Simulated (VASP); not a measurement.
Mn: single point with PBEsol

The system is Mn.

```
Mn
1.0
     2.15898    0.00000    0.00000
     0.00000    2.15898    0.00000
     0.00000    0.00000    2.15898
Mn
1
Cartesian
  0.0000 0.0000 0.0000
```

This isn't the form of Mn at room conditions, which is a 58-atom cubic cell.

```json
{"Program": "VASP 6.6.1", "Task": "single point", "Functional": "PBEsol", "Potentials or basis": "VASP PAW PBE potentials, release 64 (Mn_pv)", "Cutoff": "500 eV", "k mesh": "16 × 16 × 16", "Occupations": "fermi-dirac, width 0.05 eV", "Spin": "collinear spin, ferromagnetic start", "Starting moments": "[0.234] μB"}
```

```json
{
 "Pressure": "40.0 GPa",
 "Net moment": "0.00 μB per cell",
 "Valence electrons inside the program's atomic spheres": "Mn 12.36"
}
```

Levels at points of the mesh, in eV from the Fermi level:
Spin up:
| k point | band 2 | band 3 | band 4 | band 5 | band 6 | band 7 | band 8 | band 9 | band 10 | band 11 |
| --- | --- | --- | --- | --- | --- | --- | --- | --- | --- | --- |
| (0.00, 0.00, 0.00) | -47.49 | -47.49 | -8.83 | -4.58 | -4.58 | 2.09 | 2.09 | 2.09 | 22.54 | 22.54 |
| (0.50, 0.00, 0.00) | -47.36 | -47.36 | -4.09 | -3.67 | -1.19 | -0.26 | -0.26 | 2.30 | 8.21 | 23.70 |
| (0.50, 0.50, 0.00) | -48.71 | -47.23 | -6.28 | -2.68 | 0.25 | 0.25 | 3.67 | 7.01 | 7.01 | 14.23 |
| (0.50, 0.50, 0.50) | -48.51 | -48.51 | -4.35 | -4.35 | -4.35 | 3.80 | 3.80 | 12.08 | 16.57 | 16.57 |
Spin down:
```tsv
k point	band 2	band 3	band 4	band 5	band 6	band 7	band 8	band 9	band 10	band 11
(0.00, 0.00, 0.00)	-47.49	-47.49	-8.83	-4.58	-4.58	2.09	2.09	2.09	22.54	22.54
(0.50, 0.00, 0.00)	-47.35	-47.35	-4.09	-3.67	-1.19	-0.25	-0.25	2.31	8.21	23.70
(0.50, 0.50, 0.00)	-48.71	-47.23	-6.28	-2.67	0.25	0.25	3.67	7.01	7.01	14.24
(0.50, 0.50, 0.50)	-48.51	-48.51	-4.35	-4.35	-4.35	3.80	3.80	12.08	16.58	16.58
```

It took 24 s on 1 thread of Intel Xeon 8481C, on a shared host, peak memory 0.15 GiB.

Caveat: the cell stands under pressure; the PAW data sets were made with another functional, which shifts forces and pressure a little.
